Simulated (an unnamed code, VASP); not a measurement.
## LaLuAs2 in VASP and in the unnamed code

```xyz
4
Lattice="4.3117 0.0000 0.0000 0.0000 4.3117 0.0000 0.0000 0.0000 6.0712" Properties=species:S:1:pos:R:3 pbc="T T T"
La    0.0000    0.0000    0.0000
As    0.0000    0.0000    3.0356
As    2.1559    2.1559    0.0000
Lu    2.1559    2.1559    3.0356
```

Alike in both runs: task single point; functional PBE; k mesh 6 × 6 × 4; occupations fermi-dirac, width 0.02 eV; no spin polarisation.

|  | VASP | unnamed code |
| --- | --- | --- |
| version | VASP 6.6.1 | unnamed code |
| potentials or method | VASP PAW PBE potentials, release 64 (La, As_d, Lu) | plane waves, PAW |
| plane-wave cutoff (eV) | 510 | 420 |
| valence electrons in the cell | 66 | 66 |

```tsv
	VASP	unnamed code	unnamed code less VASP
pressure (GPa)	-3.6	-3.6	-0.04
```

Neither program's run includes spin-orbit coupling.

How long it took:

- unnamed code: 5.9 s of wall time on 2 threads of an Arm Neoverse V1, started by `dft run input.yaml --threads 2 --pin off --max-ram 2764MiB --backend cpu --events-out ev --progress --plain --runs-dir out`.

Each time is that of a single run on a host shared with other jobs, which can slow it. A time includes anything else that the run computed. The unnamed code was a development build.
